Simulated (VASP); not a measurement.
# Sn4CO5 in VASP: single point with PBE+D3(BJ)

Aim: the single point of Sn4CO5 with PBE+D3(BJ).

Program: VASP 6.6.1. These are calculated values, not measurements. Logs are shortened: lines on timing, memory, paths and dates and some standing lists are left out, and cuts for length are marked.

## 1. The cell of the first run

The cell holds a slab with vacuum, 10 atoms: a = 3.836 Å, b = 6.114 Å, c = 23.572 Å, α = 90.00°, β = 90.00°, γ = 90.00°.

## 2. Single point, PBE+D3(BJ)

INCAR reads:

```
SYSTEM = Sn4CO5
  PREC = Accurate
  ENCUT = 520
  EDIFF = 1E-6
  ISMEAR = 0
  SIGMA = 0.1
  LREAL = .False.
  LASPH = .True.
  NELM = 120
  ALGO = Normal
  ISIF = 2
  LWAVE = .False.
  LCHARG = .False.
  LDIPOL = .True.
  IDIPOL = 3
  DIPOL = 0.5 0.5 0.322
  GGA = PE
  IVDW = 12
  NBANDS = 56
  GGA_COMPAT = .False.
  NELMDL = -8
```

KPOINTS reads:

```
regular mesh
0
Gamma
  7 5 1
  0 0 0
```

POSCAR reads:

```
Sn4CO5
1.0
    3.8363720907      0.0000000000      0.0000000000
    0.0000000000      6.1139356269      0.0000000000
    0.0000000000      0.0000000000     23.5716647277
O Sn C
5 4 1
Direct
    0.0000000000      0.3937311019      0.1696952696
    0.5000000000      0.5905966528      0.2330578881
    0.0000000000      0.7891442682      0.2961091540
    0.5000000000      0.9914786557      0.3572791665
    0.7500000000      0.9914786557      0.5269744361
    0.5000000000      0.2462583270      0.2005207373
    0.0000000000      0.7380694276      0.2022324204
    0.5000000000      0.6484830792      0.3298598435
    0.0000000000      0.1189669824      0.3265941608
    0.7500000000      0.9914786557      0.5757618261
```

Potentials or basis: VASP PAW PBE potentials, release 64 (O, Sn_d, C).

The run is started by

```sh
> cat potpaw_PBE.64/O/POTCAR potpaw_PBE.64/Sn_d/POTCAR potpaw_PBE.64/C/POTCAR > POTCAR
> mpirun -np 1 vasp_std > vasp.out
```

OUTCAR:

```text
SYSTEM = Sn4CO5
   PREC = Accurate
   ENCUT = 520
   EDIFF = 1E-6
   ISMEAR = 0
   LREAL = .False.
   LASPH = .True.
   NELM = 120
   ISIF = 2
   GGA = PE
   IVDW = 12
   NELMDL = -8
 IVDW          = 12

 ion  position               nearest neighbor table
   1  0.000  0.394  0.170-   7 2.24   6 2.24   6 2.24
   2  0.500  0.591  0.233-   7 2.24   7 2.24   6 2.24   8 2.31
   3  0.000  0.789  0.296-   9 2.14   7 2.23   8 2.25   8 2.25
   4  0.500  0.991  0.357-   9 2.19   9 2.19   8 2.19
   5  0.750  0.991  0.527-  10 1.15
   6  0.500  0.246  0.201-   1 2.24   1 2.24   2 2.24   7 3.57   7 3.57   9 3.62   9 3.62   7 3.65
                             7 3.65
   7  0.000  0.738  0.202-   3 2.23   1 2.24   2 2.24   2 2.24   6 3.57   6 3.57   8 3.61   8 3.61
                             6 3.65   6 3.65   9 3.74
   8  0.500  0.648  0.330-   4 2.19   3 2.25   3 2.25   2 2.31   9 3.46   9 3.46   7 3.61   7 3.61

   9  0.000  0.119  0.327-   3 2.14   4 2.19   4 2.19   8 3.46   8 3.46   6 3.62   6 3.62   7 3.74

  10  0.750  0.991  0.576-   5 1.15

  LATTYP: Found a simple orthorhombic cell.
 ALAT       =     3.8363720907
 B/A-ratio  =     1.5936763907
 C/A-ratio  =     6.1442592560

  Lattice vectors:

 A1 = (   3.8363720907,   0.0000000000,   0.0000000000)
 A2 = (   0.0000000000,   6.1139356269,   0.0000000000)
 A3 = (   0.0000000000,   0.0000000000,  23.5716647277)

Analysis of symmetry for initial positions (statically):
=====================================================================
 Subroutine PRICEL returns:
 Original cell was already a primitive cell.

 Routine SETGRP: Setting up the symmetry group for a
 simple orthorhombic supercell.

 Subroutine GETGRP returns: Found  1 space group operations
 (whereof  1 operations were pure point group operations)
 out of a pool of  8 trial point group operations.

The static configuration has the point symmetry C_1 .

Analysis of symmetry for dynamics (positions and initial velocities):
=====================================================================
 Subroutine PRICEL returns:
 Original cell was already a primitive cell.

 Routine SETGRP: Setting up the symmetry group for a
 simple orthorhombic supercell.

 Subroutine GETGRP returns: Found  1 space group operations
 (whereof  1 operations were pure point group operations)
 out of a pool of  8 trial point group operations.

The dynamic configuration has the point symmetry C_1 .

 Subroutine INISYM returns: Found  1 space group operations
 (whereof  1 operations are pure point group operations),
 and found     1 'primitive' translations

----------------------------------------------------------------------------------------

                                     Primitive cell

  volume of cell :     552.8812

  direct lattice vectors                    reciprocal lattice vectors
     3.836372091  0.000000000  0.000000000     0.260662933  0.000000000  0.000000000
     0.000000000  6.113935627  0.000000000     0.000000000  0.163560767  0.000000000
     0.000000000  0.000000000 23.571664728     0.000000000  0.000000000  0.042423817

  length of vectors
     3.836372091  6.113935627 23.571664728     0.260662933  0.163560767  0.042423817

  position of ions in fractional coordinates (direct lattice)
     0.000000000  0.393731102  0.169695270
     0.500000000  0.590596653  0.233057888
     0.000000000  0.789144268  0.296109154
     0.500000000  0.991478656  0.357279166
     0.750000000  0.991478656  0.526974436
     0.500000000  0.246258327  0.200520737
     0.000000000  0.738069428  0.202232420
     0.500000000  0.648483079  0.329859844
     0.000000000  0.118966982  0.326594161
     0.750000000  0.991478656  0.575761826

  ion indices of the primitive-cell ions
   primitive index   ion index
                 1           1
                 2           2
                 3           3
                 4           4
                 5           5
                 6           6
                 7           7
                 8           8
                 9           9
                10          10

----------------------------------------------------------------------------------------

 KPOINTS: regular mesh

Automatic generation of k-mesh.
 Grid dimensions read from file:
 generate k-points for:    7    5    1

 Generating k-lattice:

  Cartesian coordinates                     Fractional coordinates (reciprocal lattice)
     0.037237562  0.000000000  0.000000000     0.142857143  0.000000000  0.000000000
     0.000000000  0.032712153  0.000000000     0.000000000  0.200000000  0.000000000
     0.000000000  0.000000000  0.042423817     0.000000000  0.000000000  1.000000000

  Length of vectors
     0.037237562  0.032712153  0.042423817

  Shift w.r.t. Gamma in fractional coordinates (k-lattice)
     0.000000000  0.000000000  0.000000000

 Subroutine IBZKPT returns following result:
 ===========================================

 Found     18 irreducible k-points:

 Following reciprocal coordinates:
            Coordinates               Weight
  0.000000  0.000000  0.000000      1.000000
  0.142857  0.000000  0.000000      2.000000
  0.285714  0.000000  0.000000      2.000000
  0.428571  0.000000  0.000000      2.000000
  0.000000  0.200000  0.000000      2.000000
  0.142857  0.200000  0.000000      2.000000
[... 10 lines left out ...]
  0.428571  0.400000  0.000000      2.000000
  0.428571 -0.400000  0.000000      2.000000
   k-points           NKPTS =     18   k-points in BZ     NKDIM =     18   number of bands    NBANDS=     56
   number of dos      NEDOS =    301   number of ions     NIONS =     10
   total plane-waves  NPLWV = 259200
   dimension x,y,z NGX =    30 NGY =   48 NGZ =  180
   dimension x,y,z NGXF=    60 NGYF=   96 NGZF=  360
   ions per type =               5   4   1
   NGX,Y,Z   is equivalent  to a cutoff of  13.00, 13.05, 12.70 a.u.
   NGXF,Y,Z  is equivalent  to a cutoff of  26.00, 26.10, 25.39 a.u.
 SYSTEM =  Sn4CO5
   PREC   = accura    normal or accurate (medium, high low for compatibility)
   ISTART =      0    job   : 0-new  1-cont  2-samecut
   ICHARG =      2    charge: 1-file 2-atom 10-const
   ISPIN  =      1    spin polarized calculation?
   LNONCOLLINEAR =      F non collinear calculations
   LSORBIT =      F    spin-orbit coupling
   LASPH  =      T    aspherical Exc in radial PAW
   ENCUT  =  520.0 eV  38.22 Ry    6.18 a.u.   7.13 11.37 43.83*2*pi/ulx,y,z
   NELM   =    120;   NELMIN=  2; NELMDL= -8     # of ELM steps
   EDIFF  = 0.1E-05   stopping-criterion for ELM
   LREAL  =      F    real-space projection
   EDIFFG = 0.1E-04   stopping-criterion for IOM
   NSW    =      0    number of steps for IOM
   IBRION =     -1    ionic relax: 0-MD 1-quasi-New 2-CG
   NFREE  =      0    steps in history (QN), initial steepest desc. (CG)
   ISIF   =      2    stress and relaxation
   ISYM   =      2    0-nonsym 1-usesym 2-fastsym
   POTIM  = 0.5000    time-step for ionic-motion
   TEBEG  =    0.0;   TEEND  =   0.0 temperature during run
   PSTRESS=    0.0 pullay stress
   NELECT =      90.0000    total number of electrons
   NUPDOWN=      -1.0000    fix difference up-down
   EMIN   =  10.00;   EMAX   =-10.00  energy-range for DOS
   EFERMI =   0.00;   METHOD = LEGACY
   ISMEAR =     0;   SIGMA  =   0.10  broadening in eV -4-tet -1-fermi 0-gaus
   EFERMI_NEDOS =   21; number of points for ismear=-14 and -15
   IALGO  =     38    algorithm
   IMIX   =      4    mixing-type and parameters
     AMIX     =   0.40;   BMIX     =  1.00
     AMIX_MAG =   1.60;   BMIX_MAG =  1.00
  volume/ion in A,a.u.               =      55.29       373.10
  Fermi-wavevector in a.u.,A,eV,Ry     =   0.893878  1.689185 10.871305  0.799018
  Thomas-Fermi vector in A             =   2.016012
   LORBIT       =      0    0 simple, 1 ext, 2 COOP (PROOUT), +10 PAW based schemes
   GGA     = PE    functional components
   LHFCALC =     F    Hartree Fock is set to
   AEXX    =    0.0000 exact exchange contribution
   IVDW    =    12    specifies the selected vdW correction
   LEPSILON=     F    determine dielectric tensor
   LRPA    =     F    only Hartree local field effects (RPA)
 non-spin polarized calculation
 Gauss-broadening in eV      SIGMA  =   0.10
  energy-cutoff  :      520.00
  volume of cell :      552.88
 maximum number of plane-waves:     14927
 NGX is ok and might be reduce to    30

 dipolmoment           0.000000      0.000000      0.000033 electrons x Angstroem

 number of electron      90.0000017 magnetization

 dipolmoment           0.000000      0.000000     -0.002828 electrons x Angstroem

 Free energy of the ion-electron system (eV)
  ---------------------------------------------------
  ext. energy  EPLUGINS =         0.00000000
  ---------------------------------------------------
  free energy    TOTEN  =       -59.06527334 eV

  energy without entropy =      -59.06527334  energy(sigma->0) =      -59.06527334

 E-fermi :  -0.9683     XC(G=0):  -3.9006

 val. band max:       -1.4118654124   @ k =   0.0000   0.0000   0.0000
 cond. band min:      -0.5118407814   @ k =   0.0000   0.2000   0.0000
 fundamental gap:      0.9000246310
 Fermi energy:        -0.9683207040

 k-point     1 :       0.0000    0.0000    0.0000
  band No.  band energies     occupation
      1     -26.2312      2.00000
      2     -23.0957      2.00000
      3     -22.9680      2.00000
      4     -22.9382      2.00000
      5     -22.8926      2.00000
      6     -22.8297      2.00000
[... 1051 lines left out ...]
     55       3.7074      0.00000
     56       4.2671      0.00000

------------------------ aborting loop because EDIFF is reached ----------------------------------------

 vacuum level on the upper side and lower side of the slab       (xc-potential included)        -0.147        -0.120

 Edisp (eV)   -1.26118

 E8    (eV) :    -0.5596

  FORCE on cell =-STRESS in cart. coord.  units (eV):
  Direction    XX          YY          ZZ          XY          YZ          ZX
  --------------------------------------------------------------------------------------
  -------------------------------------------------------------------------------------
  Total      -4.60391    -1.52726    -0.93123    -0.00095     0.02090     0.00935
  in kB     -13.34152    -4.42581    -2.69858    -0.00276     0.06058     0.02709
  external pressure =       -6.82 kB  Pullay stress =        0.00 kB

 VOLUME and BASIS-vectors are now :
 -----------------------------------------------------------------------------
  energy-cutoff  :      520.00
  volume of cell :      552.88
      direct lattice vectors                 reciprocal lattice vectors
     3.836372091  0.000000000  0.000000000     0.260662933  0.000000000  0.000000000
     0.000000000  6.113935627  0.000000000     0.000000000  0.163560767  0.000000000
     0.000000000  0.000000000 23.571664728     0.000000000  0.000000000  0.042423817

 POSITION                                       TOTAL-FORCE (eV/Angst)
 -----------------------------------------------------------------------------------
      0.00000      2.40725      4.00000        -0.000003     -0.331284      0.307864
      1.91819      3.61087      5.49356        -0.000021     -0.246256      0.378041
      0.00000      4.82478      6.97979        -0.000400     -0.012072     -0.002164
      1.91819      6.06184      8.42166        -0.002047     -0.003299      0.020966
      2.87728      6.06184     12.42166         0.004723     -0.000290      0.717052
      1.91819      1.50561      4.72661         0.000005      1.260155     -0.109811
      0.00000      4.51251      4.76695         0.000018     -0.679621     -0.631721
      1.91819      3.96478      7.77535         0.000423     -0.067784      0.057213
      0.00000      0.72736      7.69837        -0.000690      0.080772      0.004156
      2.87728      6.06184     13.57166        -0.002007     -0.000321     -0.741594
 -----------------------------------------------------------------------------------
    total drift:                               -0.000005      0.000362     -0.001492

  FREE ENERGIE OF THE ION-ELECTRON SYSTEM (eV)
  ---------------------------------------------------
  free  energy   TOTEN  =       -60.3264546512 eV

  energy  without entropy=      -60.3264546512  energy(sigma->0) =      -60.32645465

 vacuum level on the upper side and lower side of the slab         3.158         3.188
```

It took 44 min on 1 thread of Intel Xeon 8259CL, shared host; peak memory 0.83 GiB.

What came out:

| Item | Value |
| --- | --- |
| Free energy | -60.3265 eV |
| Largest force | 1.265 eV/Å |
| Band gap on the k mesh | 0.90 eV (least direct gap 0.95 eV) |
| Dispersion energy per atom | -0.126 eV |

Forces on the atoms (eV/Å):
```
O    0.000 -0.331  0.308
O    0.000 -0.246  0.378
O    0.000 -0.012 -0.002
O   -0.002 -0.003  0.021
O    0.005  0.000  0.717
Sn   0.000  1.260 -0.110
Sn   0.000 -0.680 -0.632
Sn   0.000 -0.068  0.057
Sn  -0.001  0.081  0.004
C   -0.002  0.000 -0.742
```

Caveat: spin-orbit coupling is left out, which moves the levels of the heavy elements.
